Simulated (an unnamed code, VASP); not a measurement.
Two plane-wave programs on BP

Contents of INCAR:

```
ALGO = Normal ; DIPOL = 0.5 0.5 0.662
EDIFF = 1E-6 ; ENCUT = 420
GGA = PE ; GGA_COMPAT = False
IDIPOL = 3 ; ISIF = 2
ISMEAR = 0 ; LASPH = True
LCHARG = False ; LDIPOL = True
LREAL = False ; LWAVE = False
NBANDS = 26 ; NELM = 120
NELMDL = -8 ; PREC = Accurate
SIGMA = 0.04
```

KPOINTS

```
k-points
0
Gamma
  6 6 1
```

POSCAR

```
BP
1.0
    0.0000000295      6.3100426063      0.0000000000
   -5.4646572108     -3.1550212776      0.0000000000
    0.0000000000      0.0000000000     21.0600000000
B P
4 4
Direct
    0.1666666667      0.3333333333      0.6616511949
    0.1667243318      0.8333698757      0.6616511148
    0.6666981280      0.3333386598      0.6616707847
    0.6667034350      0.8333125680      0.6616511224
    0.3333685494      0.1666818110      0.6616003457
    0.3333648898      0.6666719067      0.6615243490
    0.8333548611      0.1666658513      0.6616003388
    0.8333710223      0.6666682337      0.6616002213
```

Input for the unnamed code:

```yaml
crystal:
  lattice:
    - [2.95e-08, 6.3100426063, 0.0]
    - [-5.4646572108, -3.1550212776, 0.0]
    - [0.0, 0.0, 21.06]
  atoms:
    - { symbol: B, position: [0.1666666667, 0.3333333333, 0.6616511949] }
    - { symbol: B, position: [0.1667243318, 0.8333698757, 0.6616511148] }
    - { symbol: B, position: [0.666698128, 0.3333386598, 0.6616707847] }
    - { symbol: B, position: [0.666703435, 0.833312568, 0.6616511224] }
    - { symbol: P, position: [0.3333685494, 0.166681811, 0.6616003457] }
    - { symbol: P, position: [0.3333648898, 0.6666719067, 0.661524349] }
    - { symbol: P, position: [0.8333548611, 0.1666658513, 0.6616003388] }
    - { symbol: P, position: [0.8333710223, 0.6666682337, 0.6616002213] }
basis:
  ecutwfc: 420
kpoints:
  mp_grid: { grid: [6, 6, 1] }
hamiltonian:
  xc: pbe
  pseudopotentials: { kind: paw, paw: { folder: soft_1 } }
scf:
  occupations: { method: gaussian, width: 0.04 }
  n_extra_bands: 8
  max_iter: 160
output:
  forces: true
  eigenvalues: true
efield:
  axis: 3
  dipole_correction: true
```

Alike in both runs: task single point; functional PBE; k mesh 6 × 6 × 1; occupations gaussian, width 0.04 eV; no spin polarisation.

|  | VASP | unnamed code |
| --- | --- | --- |
| version | VASP 6.6.1 | unnamed code |
| potentials or method | VASP PAW PBE potentials, release 64 (B, P) | scalar-relativistic, plane waves, PAW |
| plane-wave cutoff (eV) | 420 | 420 |
| valence electrons in the cell | 32 | 32 |

The unnamed code gave:

```
gap on the k mesh at the Fermi level (eV) : 0.83
least direct gap on the mesh (eV)         : 0.83
```

Q: Estimate VASP's values.

A: gap on the k mesh at the Fermi level (eV): 0.85; least direct gap on the mesh (eV): 0.85.

The unnamed code's warnings: structure snapped to symmetry.

Time and hardware:

|  | unnamed code | VASP |
| --- | --- | --- |
| wall time | 5.2 s | not given |
| run on | 2 threads | 1 core |
| processor | AMD EPYC 7R13 (Zen 3) | Intel Xeon 8259CL |
| launch command | `dft run input.yaml --threads 2 --pin off --max-ram 20480MiB --backend cpu --events-out ev --progress --plain --runs-dir out` | `mpirun -np 1 vasp_std > vasp.out` |

Each time is that of a single run on a shared host, so it is rough. A time includes anything else that the run computed. The unnamed code was a development build. These times show the scale of the cost.
